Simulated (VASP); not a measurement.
The system is Ca5Pb3S8.

```
CELL_PARAMETERS angstrom
11.46919 0.00000 0.00000
0.00000 11.46919 0.00000
0.00000 0.00000 11.46919
ATOMIC_POSITIONS crystal
S 0.24916 0.00067 0.00390
S 0.25093 0.00011 0.49808
S 0.24898 0.50013 0.00251
S 0.24772 0.49917 0.50273
S 0.75109 0.99953 0.99912
S 0.75143 0.99787 0.50120
S 0.74762 0.50196 0.99691
S 0.75289 0.50013 0.49895
S 0.99960 0.25270 0.99882
S 0.00175 0.25078 0.49893
S 0.99697 0.75045 0.00005
S 0.00049 0.75021 0.49893
S 0.49950 0.25000 0.00111
S 0.49834 0.24910 0.49743
S 0.50002 0.75108 0.00107
S 0.49619 0.74726 0.49709
S 0.99858 0.99954 0.25181
S 0.00120 0.00043 0.75378
S 0.99826 0.50305 0.24994
S 0.99654 0.49946 0.74647
S 0.49815 0.00061 0.24989
S 0.50064 0.00210 0.75179
S 0.50012 0.50212 0.24843
S 0.49914 0.49961 0.74759
S 0.25062 0.25028 0.25354
S 0.25229 0.24604 0.75155
S 0.24789 0.74804 0.25006
S 0.24832 0.74742 0.74697
S 0.74935 0.25282 0.24966
S 0.74874 0.25278 0.74844
S 0.74895 0.75072 0.24793
S 0.75389 0.74881 0.74665
Pb 0.00040 0.00044 0.00053
Pb 0.00071 0.50121 0.00078
Pb 0.50093 0.99965 0.99979
Pb 0.49901 0.50178 0.49744
Pb 0.24922 0.25101 0.99954
Pb 0.74796 0.24949 0.00094
Pb 0.25042 0.50099 0.25063
Pb 0.25456 0.50029 0.75179
Pb 0.75144 0.99940 0.75077
Pb 0.75068 0.49811 0.74553
Pb 0.99962 0.74875 0.75175
Pb 0.49945 0.74950 0.74995
Ca 0.00065 0.00088 0.50085
Ca 0.00175 0.50003 0.50137
Ca 0.49950 0.00035 0.50237
Ca 0.49970 0.49606 0.00017
Ca 0.25299 0.25027 0.50111
Ca 0.25056 0.75285 0.00220
Ca 0.25133 0.75291 0.50233
Ca 0.75039 0.25037 0.49977
Ca 0.74434 0.75227 0.00201
Ca 0.74777 0.75134 0.50068
Ca 0.25071 0.00157 0.24854
Ca 0.25026 0.99930 0.75511
Ca 0.75052 0.00376 0.24895
Ca 0.75060 0.49743 0.24637
Ca 0.99986 0.25095 0.24910
Ca 0.99924 0.24882 0.74958
Ca 0.99880 0.75135 0.25248
Ca 0.50171 0.25259 0.25011
Ca 0.49888 0.25082 0.75189
Ca 0.50025 0.75039 0.24978
```

| Quantity | Value |
| --- | --- |
| Program | VASP 6.6.1 |
| Task | relaxation of volume and atoms at fixed shape |
| Functional | PBEsol |
| Potentials or basis | VASP PAW PBE potentials, release 64 (S, Pb_d, Ca_sv) |
| Cutoff | 500 eV |
| k mesh | 1 × 1 × 1, shifted |
| Occupations | fermi-dirac, width 0.05 eV |
| Spin | no spin polarisation |

At the start: pressure 0.9 GPa; volume 23.57 Å³/atom.

Problem. How do energy, volume and symmetry change on relaxing?

Solution. Over 13 steps the energy falls by 15.1 meV/atom and the volume is 23.79 Å³/atom (+0.9 %); space group P1 (No. 1, to 0.1 Å) before and after.

Step by step:
| step | energy change (eV) | largest force (eV/Å) | pressure (GPa) | volume (Å³) |
| --- | --- | --- | --- | --- |
| 1 | 0.0000 | 0.9577 | 0.87 | 1508.68 |
| 2 | -0.5136 | 0.6120 | -0.41 | 1536.73 |
| 3 | -0.6170 | 0.4002 | -1.17 | 1555.36 |
| 4 | -0.9009 | 0.1560 | -0.17 | 1526.75 |
| 5 | -0.9176 | 0.1523 | 0.17 | 1517.83 |
| 6 | -0.9413 | 0.1157 | 0.05 | 1520.68 |
| 7 | -0.9522 | 0.0998 | -0.08 | 1523.98 |
| 8 | -0.9523 | 0.0984 | -0.09 | 1524.39 |
| 9 | -0.9583 | 0.0510 | 0.07 | 1520.51 |
| 10 | -0.9585 | 0.0442 | 0.13 | 1519.12 |
| 11 | -0.9627 | 0.0408 | 0.02 | 1521.88 |
| 12 | -0.9630 | 0.0412 | -0.01 | 1522.75 |
| 13 | -0.9646 | 0.0250 | -0.01 | 1522.61 |

Final structure:
```yaml
crystal:
  lattice:
    - [11.50437, 0.00000, 0.00000]
    - [0.00000, 11.50437, 0.00000]
    - [0.00000, 0.00000, 11.50437]
  atoms:
    - { symbol: S, position: [0.25011, 0.99429, 0.00165] }
    - { symbol: S, position: [0.24968, 0.99905, 0.50006] }
    - { symbol: S, position: [0.25606, 0.50812, 0.00116] }
    - { symbol: S, position: [0.24368, 0.50140, 0.50042] }
    - { symbol: S, position: [0.74972, 0.99207, 0.00911] }
    - { symbol: S, position: [0.75100, 0.99977, 0.49579] }
    - { symbol: S, position: [0.74405, 0.50706, 0.00583] }
    - { symbol: S, position: [0.75498, 0.50107, 0.49274] }
    - { symbol: S, position: [0.99944, 0.25158, 0.00074] }
    - { symbol: S, position: [0.00011, 0.25002, 0.49896] }
    - { symbol: S, position: [0.99882, 0.75052, 0.00834] }
    - { symbol: S, position: [0.99989, 0.75071, 0.49547] }
    - { symbol: S, position: [0.49953, 0.25656, 0.00103] }
    - { symbol: S, position: [0.50063, 0.24584, 0.49923] }
    - { symbol: S, position: [0.49899, 0.74528, 0.00638] }
    - { symbol: S, position: [0.49984, 0.75660, 0.49338] }
    - { symbol: S, position: [0.99943, 0.00120, 0.25619] }
    - { symbol: S, position: [0.00700, 0.00627, 0.74192] }
    - { symbol: S, position: [0.99369, 0.49983, 0.25460] }
    - { symbol: S, position: [0.99984, 0.49198, 0.74221] }
    - { symbol: S, position: [0.49973, 0.00147, 0.25493] }
    - { symbol: S, position: [0.49386, 0.00612, 0.74246] }
    - { symbol: S, position: [0.50582, 0.49928, 0.24575] }
    - { symbol: S, position: [0.50025, 0.49155, 0.75672] }
    - { symbol: S, position: [0.24996, 0.24332, 0.25710] }
    - { symbol: S, position: [0.25048, 0.24458, 0.74421] }
    - { symbol: S, position: [0.24901, 0.75622, 0.25078] }
    - { symbol: S, position: [0.24992, 0.75715, 0.75002] }
    - { symbol: S, position: [0.74969, 0.24968, 0.25420] }
    - { symbol: S, position: [0.74995, 0.24965, 0.74152] }
    - { symbol: S, position: [0.74919, 0.75116, 0.25086] }
    - { symbol: S, position: [0.74999, 0.75042, 0.74877] }
    - { symbol: Pb, position: [0.99974, 0.99953, 0.00374] }
    - { symbol: Pb, position: [0.99844, 0.50203, 0.00136] }
    - { symbol: Pb, position: [0.49969, 0.99828, 0.00310] }
    - { symbol: Pb, position: [0.50135, 0.49882, 0.49768] }
    - { symbol: Pb, position: [0.25066, 0.25039, 0.00134] }
    - { symbol: Pb, position: [0.74854, 0.25169, 0.00213] }
    - { symbol: Pb, position: [0.24953, 0.50227, 0.25134] }
    - { symbol: Pb, position: [0.24994, 0.49755, 0.75023] }
    - { symbol: Pb, position: [0.75087, 0.00101, 0.74676] }
    - { symbol: Pb, position: [0.74976, 0.49858, 0.74715] }
    - { symbol: Pb, position: [0.00106, 0.75148, 0.74736] }
    - { symbol: Pb, position: [0.49880, 0.75171, 0.74926] }
    - { symbol: Ca, position: [0.00134, 0.00135, 0.49948] }
    - { symbol: Ca, position: [0.99945, 0.49932, 0.49882] }
    - { symbol: Ca, position: [0.49930, 0.00085, 0.49919] }
    - { symbol: Ca, position: [0.50002, 0.50118, 0.00049] }
    - { symbol: Ca, position: [0.24943, 0.24826, 0.50052] }
    - { symbol: Ca, position: [0.24966, 0.75087, 0.00159] }
    - { symbol: Ca, position: [0.24958, 0.75227, 0.49941] }
    - { symbol: Ca, position: [0.75119, 0.24974, 0.49792] }
    - { symbol: Ca, position: [0.74864, 0.74996, 0.00204] }
    - { symbol: Ca, position: [0.74993, 0.75088, 0.49736] }
    - { symbol: Ca, position: [0.24966, 0.99988, 0.25294] }
    - { symbol: Ca, position: [0.25040, 0.00082, 0.74901] }
    - { symbol: Ca, position: [0.74972, 0.99954, 0.25184] }
    - { symbol: Ca, position: [0.74970, 0.50140, 0.24931] }
    - { symbol: Ca, position: [0.99969, 0.24998, 0.25237] }
    - { symbol: Ca, position: [0.00089, 0.24902, 0.74751] }
    - { symbol: Ca, position: [0.99825, 0.75143, 0.25180] }
    - { symbol: Ca, position: [0.50002, 0.24980, 0.25107] }
    - { symbol: Ca, position: [0.49988, 0.24908, 0.74888] }
    - { symbol: Ca, position: [0.50004, 0.75113, 0.25001] }
```

Caveat: the PAW data sets were made with another functional, which shifts forces and pressure a little.

The PBEsol cell relaxation behind this (64 atoms in its input) took 40 min of wall time on 4 MPI ranks of Intel Xeon 6975P-C (Granite Rapids). Command: `mpirun -np 4 vasp_std > vasp.out`. The host was shared, so the time is rough.
